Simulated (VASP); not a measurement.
Here is a VASP 6.6.1 calculation.

The input INCAR:

```
SYSTEM = BAs2
  PREC = Accurate
  ENCUT = 500
  EDIFF = 1E-6
  ISMEAR = 0
  SIGMA = 0.1
  LREAL = .FALSE.
  LASPH = .TRUE.
  NELM = 120
  ALGO = Normal
  ISIF = 2
  LWAVE = .FALSE.
  LCHARG = .FALSE.
  GGA = PE
  NBANDS = 14
  GGA_COMPAT = .FALSE.
```

KPOINTS

```
Automatic mesh
0
G
  12 12 18
  0 0 0
```

Contents of POSCAR:

```
BAs2
1.0
    4.6153010506      0.0000000000      0.0000000000
   -2.3076505253      3.9969679559      0.0000000000
    0.0000000000      0.0000000000      2.6600221213
B As
1 2
Direct
    0.0000000000      0.0000000000      0.5000000000
    0.3333333333      0.6666666667      0.0000000000
    0.6666666667      0.3333333333      0.0000000000
```

Potentials or basis: VASP PAW PBE potentials, release 64 (B, As).

Command:

```console
$ cat potpaw_PBE.64/B/POTCAR potpaw_PBE.64/As/POTCAR > POTCAR
$ mpirun -np 1 vasp_std > vasp.out
```

(1) Predict the pressure.

(2) Estimate the band gap on the k mesh.

Answers

(1) 0.2 GPa.

(2) zero (an odd number of electrons rules out a gap without spin polarisation).

Caveat: an odd number of electrons without spin polarisation forces a metal; a magnetic or distorted state may lie lower.

The PBE single point behind this (3 atoms in its input) needed 78 s of wall time on one MPI rank of Intel Xeon (Emerald Rapids). The host was shared with other jobs.
